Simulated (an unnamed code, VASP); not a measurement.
Ga2BSb3 in VASP and in the unnamed code

The input INCAR:

```
SYSTEM = Ga2BSb3
PREC     = Accurate       ! precision mode
ENCUT    = 600            ! plane-wave cutoff, eV
EDIFF    = 1E-6           ! SCF threshold, eV
ISMEAR   = 0              ! smearing method
SIGMA    = 0.1            ! smearing width, eV
LREAL    = .FALSE.        ! projectors in reciprocal space
LASPH    = .TRUE.         ! aspherical terms in the spheres
NELM     = 60             ! most SCF steps
ALGO     = Normal         ! electronic algorithm
ISIF     = 3              ! what is computed and relaxed
LWAVE    = .FALSE.        ! write WAVECAR
LCHARG   = .FALSE.        ! write CHGCAR
GGA      = PE             ! functional
IBRION   = 2              ! ionic algorithm
NSW      = 90             ! ionic steps
EDIFFG   = -0.04          ! ionic threshold
```

The input KPOINTS:

```
Automatic mesh
0
G
  4 4 2
  0 0 0
```

POSCAR

```
Ga2BSb3
1.0
    4.0828762900      0.0000000000      0.0000000000
    0.0000000000      4.0828762900      0.0000000000
    0.0000000000      0.0000000000      8.4511006600
Ga B Sb
2 1 3
Direct
    0.0000000000      0.5000000000      0.0000000000
    0.5000000000      0.0000000000      0.0000000000
    0.5000000000      0.5000000000      0.5000000000
    0.0000000000      0.0000000000      0.8348444100
    0.0000000000      0.0000000000      0.1651555900
    0.5000000000      0.5000000000      0.0000000000
```

Input for the unnamed code:

```yaml
crystal:
  lattice:
    - [4.08287629, 0.0, 0.0]
    - [0.0, 4.08287629, 0.0]
    - [0.0, 0.0, 8.45110066]
  atoms:
    - { symbol: Ga, position: [0.0, 0.5, 0.0] }
    - { symbol: Ga, position: [0.5, 0.0, 0.0] }
    - { symbol: B, position: [0.5, 0.5, 0.5] }
    - { symbol: Sb, position: [0.0, 0.0, 0.83484441] }
    - { symbol: Sb, position: [0.0, 0.0, 0.16515559] }
    - { symbol: Sb, position: [0.5, 0.5, 0.0] }
basis:
  ecutwfc: 420
kpoints:
  mp_grid: { grid: [4, 4, 2] }
hamiltonian:
  xc: pbe
scf:
  occupations: { method: gaussian, width: 0.1 }
  lower_state_search: "off"
output:
  forces: true
  stress: true
  eigenvalues: true
relax:
  adjacent_minimum: "off"
  f_tol: 0.04
  max_steps: 70
  cell: { stress_tol: 0.4 }
```

Alike in both runs: task relaxation of cell and atoms; functional PBE; k mesh 4 × 4 × 2; occupations gaussian, width 0.1 eV; no spin polarisation.

```csv
,VASP,unnamed code
version,VASP 6.6.1,unnamed code
potentials or method,"VASP PAW PBE potentials, release 64 (Ga_d, B, Sb), cutoff 600 eV","scalar-relativistic, plane waves, PAW"
valence electrons in the cell,44,74
```

```csv
,VASP,unnamed code,unnamed code less VASP
"gap on the k mesh at the Fermi level, each at its own relaxed structure (eV)",none,none,-
relaxed volume (Å³/atom),29.33,33.18,+3.847
relaxed cell length with the largest relative difference (Å),5.402,6.295,+0.8931
```

A gap of «none» marks a metal or a gap that the smearing closes. One of these differences is far larger than is usual between the two programs; its cause wasn't traced. VASP's potentials hold 44 valence electrons a cell and the unnamed code's 74, so a difference there can come from the potentials and not from the codes.

The k mesh is coarse, so the values compare programs but aren't converged. Spin-orbit coupling is off throughout. Noted on VASP's run: the volume moved by over 15 %.

How long it took:

- unnamed code: 251 s of wall time on 1 thread of an Intel Xeon at 2.7 GHz, started by `dft run input.yaml --threads 1 --pin off --max-ram 2560MiB --backend cpu --events-out ev --progress --plain --runs-dir out`.

Each run was timed once on a host shared with other jobs, which can slow it. The unnamed code's time covers its whole relaxation, of 31 steps. The unnamed code was a development build. These times show the scale of the cost.
